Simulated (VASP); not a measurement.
# SnO: single point with PBE+D3(BJ)

System: SnO, a slab with vacuum.

```
Sn O
1.0
     3.82015    0.00030    0.00000
    -0.00031    3.82015    0.00000
     0.00000    0.00000   22.22607
Sn O
4 4
Direct
  0.99995 0.99995 0.20246
  0.49995 0.49995 0.30878
  0.99995 0.49995 0.54724
  0.49995 0.99995 0.65356
  0.99995 0.49995 0.25562
  0.49995 0.99995 0.25562
  0.99994 0.99994 0.60040
  0.49994 0.49994 0.60040
```

This cell differs from its parent crystal: layers slid over each other.

```
Program             : VASP 6.6.1
Task                : single point
Functional          : PBE
Dispersion          : D3(BJ)
Potentials or basis : VASP PAW PBE potentials, release 64 (Sn_d, O)
Cutoff              : 520 eV
k mesh              : 7 × 7 × 1
Occupations         : gaussian, width 0.05 eV
Spin                : no spin polarisation
```

```
Largest force              : 0.137 eV/Å
Band gap on the k mesh     : 2.75 eV (least direct gap 2.78 eV)
Dispersion energy per atom : -0.146 eV
```

Forces on the atoms (eV/Å):
```
Sn   0.000  0.000 -0.091
Sn   0.000  0.000  0.137
Sn   0.000  0.000 -0.137
Sn   0.000  0.000  0.091
O    0.000  0.000  0.002
O    0.000  0.000  0.002
O    0.000  0.000 -0.002
O    0.000  0.000 -0.002
```

Levels at points of the mesh, in eV from the valence-band top:
| k point | band 36 | band 37 | band 38 | band 39 | band 40 | band 41 | band 42 | band 43 | band 44 | band 45 |
| --- | --- | --- | --- | --- | --- | --- | --- | --- | --- | --- |
| (0.00, 0.00, 0.00) | -1.76 | -1.76 | -1.76 | -0.24 | -0.03 | 2.75 | 3.05 | 3.05 | 3.51 | 5.03 |

Run time: 5.4 min on 1 thread of Intel(R) Xeon(R) Platinum 8488C (Sapphire Rapids), on a shared host, peak memory 0.44 GiB.

Caveat: the cell differs from its parent crystal (layers slid over each other); spin-orbit coupling is left out, which moves the levels of the heavy elements.
